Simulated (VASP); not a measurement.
# GaSi62 (a cell with a defect) in VASP: relaxation of the atoms with PBE

Aim: the relaxation of the atoms of GaSi62 (a cell with a defect) with PBE.

All numbers are computed with VASP 6.6.1; they aren't measurements. Logs are shortened: lines on timing, memory, paths and dates and some standing lists are left out, and cuts for length are marked.

**1. The cell of the first run**

The cell holds a defect, 63 atoms: a = 10.860 Å, b = 10.860 Å, c = 10.860 Å, α = 90.00°, β = 90.00°, γ = 90.00°.

**2. Relaxation of the atoms, PBE, collinear spin**

Input file INCAR:

```
SYSTEM = GaSi62
ALGO = Normal ; EDIFF = 1E-7
EDIFFG = -0.03 ; ENCUT = 520
GGA = PE ; IBRION = 2
ISIF = 2 ; ISMEAR = -1
ISPIN = 2 ; LASPH = .TRUE.
LCHARG = .FALSE. ; LORBIT = 11
LREAL = Auto ; LUSENCCL = .FALSE.
LWAVE = .FALSE. ; MAGMOM = 0 0 0 0 0 0 0 0 0 0 0 0 0 0 0 0 0 0 0 0 0 0 0 0 0 0 0 0 0 0 0 0 0 0 0 0 0 0 0 0 0 0 0 0 0 0 0 0 0 0 0 0 0 0 0 0 0 0 0 0 0 0 1
NELECT = 263.0 ; NELM = 150
NSW = 80 ; PREC = Accurate
SIGMA = 0.02
```

Input file KPOINTS:

```
k-points
0
G
  1 1 1
  0 0 0
```

Input file POSCAR:

```
GaSi62
1.0
   10.8600000000      0.0000000000      0.0000000000
    0.0000000000     10.8600000000      0.0000000000
    0.0000000000      0.0000000000     10.8600000000
Si Ga
62 1
Direct
    0.5000000000      0.0000000000      0.0000000000
    0.6250000000      0.1250000000      0.1250000000
    0.7500000000      0.2500000000      0.0000000000
    0.8750000000      0.3750000000      0.1250000000
    0.7500000000      0.0000000000      0.2500000000
    0.8750000000      0.1250000000      0.3750000000
    0.0000000000      0.0000000000      0.0000000000
    0.1250000000      0.1250000000      0.1250000000
    0.2500000000      0.2500000000      0.0000000000
    0.3750000000      0.3750000000      0.1250000000
    0.5000000000      0.5000000000      0.0000000000
    0.6250000000      0.6250000000      0.1250000000
    0.7500000000      0.7500000000      0.0000000000
    0.8750000000      0.8750000000      0.1250000000
    0.2500000000      0.0000000000      0.2500000000
    0.3750000000      0.1250000000      0.3750000000
    0.5000000000      0.2500000000      0.2500000000
    0.6250000000      0.3750000000      0.3750000000
    0.7500000000      0.5000000000      0.2500000000
    0.8750000000      0.6250000000      0.3750000000
    0.5000000000      0.0000000000      0.5000000000
    0.6250000000      0.1250000000      0.6250000000
    0.7500000000      0.2500000000      0.5000000000
    0.8750000000      0.3750000000      0.6250000000
    0.7500000000      0.0000000000      0.7500000000
    0.8750000000      0.1250000000      0.8750000000
    0.0000000000      0.5000000000      0.0000000000
    0.1250000000      0.6250000000      0.1250000000
    0.2500000000      0.7500000000      0.0000000000
    0.3750000000      0.8750000000      0.1250000000
    0.0000000000      0.2500000000      0.2500000000
    0.2500000000      0.5000000000      0.2500000000
    0.3750000000      0.6250000000      0.3750000000
    0.5000000000      0.7500000000      0.2500000000
    0.6250000000      0.8750000000      0.3750000000
    0.0000000000      0.0000000000      0.5000000000
    0.1250000000      0.1250000000      0.6250000000
    0.2500000000      0.2500000000      0.5000000000
    0.3750000000      0.3750000000      0.6250000000
    0.5000000000      0.5000000000      0.5000000000
    0.6250000000      0.6250000000      0.6250000000
    0.7500000000      0.7500000000      0.5000000000
    0.8750000000      0.8750000000      0.6250000000
    0.2500000000      0.0000000000      0.7500000000
    0.3750000000      0.1250000000      0.8750000000
    0.5000000000      0.2500000000      0.7500000000
    0.6250000000      0.3750000000      0.8750000000
    0.7500000000      0.5000000000      0.7500000000
    0.8750000000      0.6250000000      0.8750000000
    0.0000000000      0.7500000000      0.2500000000
    0.1250000000      0.8750000000      0.3750000000
    0.1250000000      0.6250000000      0.6250000000
    0.2500000000      0.7500000000      0.5000000000
    0.3750000000      0.8750000000      0.6250000000
    0.0000000000      0.2500000000      0.7500000000
    0.1250000000      0.3750000000      0.8750000000
    0.2500000000      0.5000000000      0.7500000000
    0.3750000000      0.6250000000      0.8750000000
    0.5000000000      0.7500000000      0.7500000000
    0.6250000000      0.8750000000      0.8750000000
    0.0000000000      0.7500000000      0.7500000000
    0.1250000000      0.8750000000      0.8750000000
    0.1250000000      0.3750000000      0.3750000000
```

Potentials or basis: VASP PAW PBE potentials, release 64 (Si, Ga_d).

Run with:

```console
> cat potpaw_PBE.64/Si/POTCAR potpaw_PBE.64/Ga_d/POTCAR > POTCAR
> mpirun -np 1 vasp_gam > vasp.out
```

OUTCAR:

```text
SYSTEM = GaSi62
   EDIFF = 1E-7
   EDIFFG = -0.03
   ENCUT = 520
   GGA = PE
   IBRION = 2
   ISIF = 2
   ISMEAR = -1
   ISPIN = 2
   LASPH = .TRUE.
   LORBIT = 11
   LREAL = Auto
   NELECT = 263.0
   NELM = 150
   NSW = 80
   PREC = Accurate

 ion  position               nearest neighbor table
   1  0.500  0.000  0.000-   2 2.35  30 2.35  45 2.35  60 2.35
   2  0.625  0.125  0.125-   1 2.35   3 2.35   5 2.35  17 2.35
   3  0.750  0.250  0.000-   2 2.35   4 2.35  26 2.35  47 2.35
   4  0.875  0.375  0.125-   3 2.35  19 2.35  27 2.35  31 2.35
   5  0.750  0.000  0.250-   2 2.35   6 2.35  14 2.35  35 2.35
   6  0.875  0.125  0.375-   5 2.35  23 2.35  31 2.35  36 2.35
[... 43 lines left out ...]
  50  0.000  0.750  0.250-  14 2.35  20 2.35  28 2.35  51 2.35
  51  0.125  0.875  0.375-  15 2.35  36 2.35  50 2.35  53 2.35
  52  0.125  0.625  0.625-  53 2.35  57 2.35  61 2.35
  53  0.250  0.750  0.500-  33 2.35  51 2.35  52 2.35  54 2.35
  54  0.375  0.875  0.625-  21 2.35  44 2.35  53 2.35  59 2.35
  55  0.000  0.250  0.750-  24 2.35  26 2.35  37 2.35  56 2.35
  56  0.125  0.375  0.875-   9 2.35  27 2.35  55 2.35  57 2.35
  57  0.250  0.500  0.750-  39 2.35  52 2.35  56 2.35  58 2.35
  58  0.375  0.625  0.875-  11 2.35  29 2.35  57 2.35  59 2.35
  59  0.500  0.750  0.750-  41 2.35  54 2.35  58 2.35  60 2.35
  60  0.625  0.875  0.875-   1 2.35  13 2.35  25 2.35  59 2.35
  61  0.000  0.750  0.750-  43 2.35  49 2.35  52 2.35  62 2.35
  62  0.125  0.875  0.875-   7 2.35  29 2.35  44 2.35  61 2.35
  63  0.125  0.375  0.375-  31 2.35  32 2.35  38 2.35

  LATTYP: Found a simple cubic cell.
 ALAT       =    10.8600000000

  Lattice vectors:

 A1 = (  10.8600000000,   0.0000000000,   0.0000000000)
 A2 = (   0.0000000000,  10.8600000000,   0.0000000000)
 A3 = (   0.0000000000,   0.0000000000,  10.8600000000)

Analysis of symmetry for initial positions (statically):
=====================================================================
 Subroutine PRICEL returns:
 Original cell was already a primitive cell.

 Routine SETGRP: Setting up the symmetry group for a
 simple cubic supercell.

 Subroutine GETGRP returns: Found  6 space group operations
 (whereof  2 operations were pure point group operations)
 out of a pool of 48 trial point group operations.

The static configuration has the point symmetry C_1h.
 The point group associated with its full space group is C_3v.

Analysis of symmetry for dynamics (positions and initial velocities):
=====================================================================
 Subroutine PRICEL returns:
 Original cell was already a primitive cell.

 Routine SETGRP: Setting up the symmetry group for a
 simple cubic supercell.

 Subroutine GETGRP returns: Found  6 space group operations
 (whereof  2 operations were pure point group operations)
 out of a pool of 48 trial point group operations.

The dynamic configuration has the point symmetry C_1h.
 The point group associated with its full space group is C_3v.

Analysis of structural, dynamic, and magnetic symmetry:
=====================================================================
 Subroutine PRICEL returns:
 Original cell was already a primitive cell.

 Routine SETGRP: Setting up the symmetry group for a
 simple cubic supercell.

 Subroutine GETGRP returns: Found  6 space group operations
 (whereof  2 operations were pure point group operations)
 out of a pool of 48 trial point group operations.

The overall configuration has the point symmetry C_1h.
 The point group associated with its full space group is C_3v.

 Subroutine INISYM returns: Found  6 space group operations
 (whereof  2 operations are pure point group operations),
 and found     1 'primitive' translations

[... 201 lines left out ...]
   TEBEG  =    0.0;   TEEND  =   0.0 temperature during run
   PSTRESS=    0.0 pullay stress
   NELECT =     263.0000    total number of electrons
   NUPDOWN=      -1.0000    fix difference up-down
   EMIN   =  10.00;   EMAX   =-10.00  energy-range for DOS
   EFERMI =   0.00;   METHOD = LEGACY
   ISMEAR =    -1;   SIGMA  =   0.02  broadening in eV -4-tet -1-fermi 0-gaus
   EFERMI_NEDOS =   21; number of points for ismear=-14 and -15
   IALGO  =     38    algorithm
   IMIX   =      4    mixing-type and parameters
     AMIX     =   0.40;   BMIX     =  1.00
     AMIX_MAG =   1.60;   BMIX_MAG =  1.00
  volume/ion in A,a.u.               =      20.33       137.20
  Fermi-wavevector in a.u.,A,eV,Ry     =   0.965822  1.825138 12.691670  0.932811
  Thomas-Fermi vector in A             =   2.095571
   LORBIT       =     11    0 simple, 1 ext, 2 COOP (PROOUT), +10 PAW based schemes
   GGA     = PE    functional components
   LHFCALC =     F    Hartree Fock is set to
   AEXX    =    0.0000 exact exchange contribution
   IVDW    =     0    specifies the selected vdW correction
   LEPSILON=     F    determine dielectric tensor
   LRPA    =     F    only Hartree local field effects (RPA)
 conjugate gradient relaxation of ions
 spin polarized calculation
  energy-cutoff  :      520.00
  volume of cell :     1280.82
 maximum number of plane-waves:     17229
 NGX is ok and might be reduce to    84

--------------------------------------- Ionic step        1  -------------------------------------------

 number of electron     262.9999959 magnetization       2.7173361

 Free energy of the ion-electron system (eV)
  ---------------------------------------------------
  ext. energy  EPLUGINS =         0.00000000
  ---------------------------------------------------
  free energy    TOTEN  =      -317.40845746 eV

  energy without entropy =     -317.35402969  energy(sigma->0) =     -317.38124358

------------------------ aborting loop because EDIFF is reached ----------------------------------------

  FORCE on cell =-STRESS in cart. coord.  units (eV):
  Direction    XX          YY          ZZ          XY          YZ          ZX
  --------------------------------------------------------------------------------------
  -------------------------------------------------------------------------------------
  Total       37.8369853     37.8369853     37.8369853      1.7717348     -1.7717348      1.7717348
  in kB       47.3301230     47.3301230     47.3301230      2.2162555     -2.2162555      2.2162555
  external PRESSURE =      47.3301230 kB  Pullay stress =       0.0000000 kB
[... 272 lines left out ...]
  FREE ENERGIE OF THE ION-ELECTRON SYSTEM (eV)
  ---------------------------------------------------
  free  energy   TOTEN  =      -317.4860256129 eV

  energy  without entropy=     -317.4508953548  energy(sigma->0) =     -317.46846048

[... ionic steps 4 to 11 ...]

--------------------------------------- Ionic step       12  -------------------------------------------

 number of electron     262.9999989 magnetization       2.8684207

------------------------ aborting loop because EDIFF is reached ----------------------------------------
[... 189 lines left out ...]
--------------------------------------- Ionic step       14  -------------------------------------------

 number of electron     262.9999991 magnetization       2.8813529

 Free energy of the ion-electron system (eV)
  ---------------------------------------------------
  ext. energy  EPLUGINS =         0.00000000
  ---------------------------------------------------
  free energy    TOTEN  =      -317.57961534 eV

  energy without entropy =     -317.55273462  energy(sigma->0) =     -317.56617498

 E-fermi :   6.3329     XC(G=0):  -9.3850

 val. band max:        6.3032970620   @ k =   0.0000   0.0000   0.0000
 cond. band min:       6.3885178983   @ k =   0.0000   0.0000   0.0000
 fundamental gap:      0.0852208362
 Fermi energy:         6.3328821910

 spin component 1

 k-point     1 :       0.0000    0.0000    0.0000
  band No.  band energies     occupation
      1      -8.8856      1.00000
      2      -8.8627      1.00000
      3      -8.8627      1.00000
      4      -8.7612      1.00000
      5      -8.7612      1.00000
      6      -6.2654      1.00000
[... 135 lines left out ...]
    142       6.8840      0.00000
    143       6.8904      0.00000
 Fermi energy:         6.3328821910

 spin component 2

 k-point     1 :       0.0000    0.0000    0.0000
  band No.  band energies     occupation
      1      -8.8831      1.00000
      2      -8.8586      1.00000
      3      -8.8586      1.00000
      4      -8.7541      1.00000
      5      -8.7541      1.00000
      6      -6.2280      1.00000
[... 135 lines left out ...]
    142       6.9387      0.00000
    143       6.9624      0.00000
 [bands above 143 left out]

------------------------ aborting loop because EDIFF is reached ----------------------------------------

  FORCE on cell =-STRESS in cart. coord.  units (eV):
  Direction    XX          YY          ZZ          XY          YZ          ZX
  --------------------------------------------------------------------------------------
  -------------------------------------------------------------------------------------
  Total       35.1717414     35.1717414     35.1717414      1.7409611     -1.7409611      1.7409611
  in kB       43.9961807     43.9961807     43.9961807      2.1777607     -2.1777607      2.1777607
  external PRESSURE =      43.9961807 kB  Pullay stress =       0.0000000 kB
[... 78 lines left out ...]
  FREE ENERGIE OF THE ION-ELECTRON SYSTEM (eV)
  ---------------------------------------------------
  free  energy   TOTEN  =      -317.5796153407 eV

  energy  without entropy=     -317.5527346241  energy(sigma->0) =     -317.56617498

 reached required accuracy - stopping structural energy minimisation

 total charge

# of ion       s       p       d       tot
------------------------------------------
    1        0.739   0.964   0.000   1.703
    2        0.741   0.960   0.000   1.701
    3        0.739   0.968   0.000   1.707
    4        0.742   0.969   0.000   1.711
    5        0.739   0.968   0.000   1.707
    6        0.742   0.969   0.000   1.711
[... 55 lines left out ...]
   62        0.750   0.950   0.000   1.700
   63        0.938   0.784   9.956  11.677
--------------------------------------------------
tot         47.130  59.918   9.956 117.004

 magnetization (x)

# of ion       s       p       d       tot
------------------------------------------
    1       -0.000   0.001   0.000   0.001
    2        0.001   0.001   0.000   0.002
    3        0.000   0.006   0.000   0.007
    4        0.002   0.000   0.000   0.003
    5        0.000   0.006   0.000   0.007
    6        0.002   0.000   0.000   0.003
[... 55 lines left out ...]
   62        0.008   0.010   0.000   0.018
   63        0.006   0.005   0.004   0.016
--------------------------------------------------
tot          0.239   0.644   0.004   0.888
```

Run time: 28 min. Hardware: 1 × NVIDIA H100 80GB with 1 thread of AMD EPYC 7R13 (Zen 3), shared host; peak memory 1.9 GiB.

What came out:

```
Free energy                                           : -317.5796 eV
Energy gained by relaxing                             : 2.7 meV/atom
Ionic steps                                           : 14
Largest force after relaxing                          : 0.018 eV/Å
Net moment                                            : 2.88 μB per cell
Site moments                                          : Si +0.00, +0.01, +0.02, +0.13, -0.00 (each value once); Ga +0.02 μB
Valence electrons inside the program's atomic spheres : Si 1.70, 1.71, 1.69, 1.65 (each value once); Ga 11.68
```

Forces on the atoms (eV/Å):
```
Si  -0.004  0.004  0.004
Si   0.001  0.000  0.000
Si  -0.007  0.003  0.000
Si  -0.001 -0.001  0.000
Si  -0.007  0.000  0.003
Si  -0.001  0.000 -0.001
Si  -0.007 -0.004 -0.004
Si  -0.010 -0.003 -0.003
Si  -0.002  0.002 -0.014
Si   0.003  0.010 -0.003
Si   0.004  0.007 -0.004
Si  -0.004 -0.006 -0.003
Si  -0.001  0.001  0.002
Si   0.006  0.004 -0.003
Si  -0.002 -0.014  0.002
Si   0.003 -0.003  0.010
Si   0.014  0.002  0.002
Si   0.000  0.000  0.000
Si  -0.006  0.003 -0.001
Si   0.001 -0.001 -0.007
Si   0.004 -0.004  0.007
Si  -0.004 -0.003 -0.006
Si  -0.006 -0.001  0.003
Si   0.001 -0.007 -0.001
Si  -0.001  0.002  0.001
Si   0.006 -0.003  0.004
Si   0.001 -0.001 -0.001
Si   0.001  0.001  0.000
Si  -0.003  0.007  0.000
Si   0.000 -0.001  0.000
Si   0.001  0.004  0.004
Si  -0.004 -0.001  0.004
Si   0.000  0.001 -0.001
Si   0.000  0.007  0.003
Si   0.004 -0.004  0.001
Si   0.001 -0.001 -0.001
Si   0.001  0.000  0.001
Si  -0.004  0.004 -0.001
Si   0.000 -0.001  0.001
Si   0.001 -0.001 -0.001
Si   0.002  0.000  0.000
Si   0.005 -0.005 -0.005
Si   0.000 -0.002  0.000
Si  -0.003  0.000  0.007
Si   0.000  0.000 -0.001
Si   0.000  0.003  0.007
Si   0.004  0.001 -0.004
Si   0.005 -0.005 -0.005
Si   0.000  0.000 -0.002
Si  -0.003  0.006 -0.001
Si   0.000  0.000  0.000
Si   0.007 -0.001 -0.001
Si   0.001  0.006  0.003
Si   0.003  0.004 -0.006
Si  -0.003 -0.001  0.006
Si   0.000  0.000  0.000
Si   0.001  0.003  0.006
Si   0.003 -0.006  0.004
Si  -0.002  0.001  0.001
Si   0.001 -0.001 -0.001
Si   0.005 -0.005 -0.005
Si  -0.001 -0.004 -0.004
Ga  -0.011  0.011  0.011
```

Step by step:
| step | energy change (eV) | largest force (eV/Å) | pressure (GPa) |
| --- | --- | --- | --- |
| 1 | 0.0000 | 0.6930 | 4.73 |
| 2 | -0.0689 | 0.2293 | 4.66 |
| 3 | -0.0776 | 0.2187 | 4.65 |
| 4 | -0.1096 | 0.1961 | 4.62 |
| 5 | -0.1251 | 0.1742 | 4.58 |
| 6 | -0.1463 | 0.1225 | 4.54 |
| 7 | -0.1521 | 0.0896 | 4.51 |
| 8 | -0.1639 | 0.0537 | 4.47 |
| 9 | -0.1644 | 0.0571 | 4.46 |
| 10 | -0.1685 | 0.0444 | 4.43 |
| 11 | -0.1687 | 0.0453 | 4.42 |
| 12 | -0.1703 | 0.0363 | 4.41 |
| 13 | -0.1704 | 0.0334 | 4.41 |
| 14 | -0.1712 | 0.0184 | 4.40 |

Final structure:
```
Si Ga
1.0
    10.86000    0.00000    0.00000
     0.00000   10.86000    0.00000
     0.00000    0.00000   10.86000
Si Ga
62 1
Cartesian
  5.4198 0.0102 0.0102
  6.7730 1.3634 1.3634
  8.1322 2.7096 10.8469
  9.4740 4.0750 1.3353
  8.1322 10.8469 2.7096
  9.4740 1.3353 4.0750
  10.8455 0.0116 0.0116
  1.3373 1.3827 1.3827
  2.7085 2.7215 0.0199
  4.0473 4.0927 1.3827
  5.4184 5.4445 0.0116
  6.7988 6.7940 1.3621
  8.1592 8.1308 10.8484
  9.4960 9.4912 1.3621
  2.7085 0.0199 2.7215
  4.0473 1.3827 4.0927
  5.4101 2.7215 2.7215
  6.7903 4.0768 4.0768
  8.1679 5.4367 2.7272
  9.5933 6.6967 4.1228
  5.4184 0.0116 5.4445
  6.7988 1.3621 6.7940
  8.1679 2.7272 5.4367
  9.5933 4.1228 6.6967
  8.1592 10.8484 8.1308
  9.4960 1.3621 9.4912
  10.8551 5.4349 0.0004
  1.3550 6.8160 1.3353
  2.7204 8.1578 10.8469
  4.0666 9.5170 1.3634
  10.7717 2.7216 2.7216
  2.7084 5.5183 2.7216
  4.0947 6.8160 4.0750
  5.4431 8.1578 2.7096
  6.7889 9.5011 4.0873
  10.8551 0.0004 5.4349
  1.3550 1.3353 6.8160
  2.7084 2.7216 5.5183
  4.0947 4.0750 6.8160
  5.4296 5.4349 5.4349
  6.8095 6.7777 6.7777
  8.1902 8.0998 5.4077
  9.5123 9.4805 6.7777
  2.7204 10.8469 8.1578
  4.0666 1.3634 9.5170
  5.4431 2.7096 8.1578
  6.7889 4.0873 9.5011
  8.1902 5.4077 8.0998
  9.5123 6.7777 9.4805
  10.8533 8.1221 2.7272
  1.3532 9.4997 4.0768
  1.3072 6.6967 6.6967
  2.7028 8.1221 5.4367
  4.0679 9.4912 6.7940
  10.8533 2.7272 8.1221
  1.3532 4.0768 9.4997
  2.7028 5.4367 8.1221
  4.0679 6.7940 9.4912
  5.4416 8.1308 8.1308
  6.7841 9.5059 9.5059
  0.0223 8.0998 8.0998
  1.3427 9.5011 9.5011
  1.3403 4.0897 4.0897
```

Caveat: the k points lie up to 0.58 Å⁻¹ apart; the cell carries a net charge on a neutralising background, which shifts energy and pressure; the cell is charged against a uniform background, so pressure and absolute levels hang on convention; a moment this small can come from the mesh or the smearing.
